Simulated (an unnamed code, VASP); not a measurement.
# One calculation of EuCl3, two programs

```
Eu Cl
1.0
     5.77097    0.00000    0.00000
    -2.88548    4.99780    0.00000
     0.00000    0.00000    3.71596
Eu Cl
1 3
Direct
  0.00000 0.00000 0.00000
  0.50000 0.00000 0.50000
  0.00000 0.50000 0.50000
  0.50000 0.50000 0.50000
```

Alike in both runs: functional PBE; k mesh 9 × 9 × 12; occupations gaussian, width 0.1 eV; collinear spin.

The unnamed code relaxed the structure, and its values are those at the end. VASP's run is a single point on that final structure, the one shown.

|  | VASP | unnamed code |
| --- | --- | --- |
| version | VASP 6.6.1 | unnamed code |
| potentials or method | VASP PAW PBE potentials, release 64 (Eu, Cl) | scalar-relativistic, plane waves, PAW |
| plane-wave cutoff (eV) | 520 | 420 |
| valence electrons in the cell | 38 | 38 |

```tsv
	VASP	unnamed code	unnamed code less VASP
gap on the k mesh at the Fermi level (eV)	none	none	-
pressure (GPa)	-0.4	0.0	+0.37
net moment per atom (μB)	1.76	1.52	-0.239
size of the moment on the site where the two differ most (μB)	0.01	0.30	+0.286
```

The net moments are unlike, so the other rows may belong to different states. Site moments also hang on the region over which each program counts them. A gap of «none» marks a metal or a gap that the smearing closes. The unnamed code's warnings: given moment on shells.

Spin-orbit coupling is off throughout.

How long it took:

|  | unnamed code | VASP |
| --- | --- | --- |
| wall time | 101 s | not given |
| run on | 1 thread | 1 core |
| processor | Intel Xeon Platinum 8488C (Sapphire Rapids) | Intel Xeon 6975P-C (Granite Rapids) |
| launch command | `dft run input.yaml --threads 1 --pin off --max-ram 2560MiB --backend cpu --events-out ev --progress --plain --runs-dir out` | `mpirun -np 1 vasp_std > vasp.out` |

Each time is that of a single run on a host shared with other jobs, which can slow it. The unnamed code's time covers its whole relaxation, of 4 steps. The unnamed code was a development build. These times show the scale of the cost.
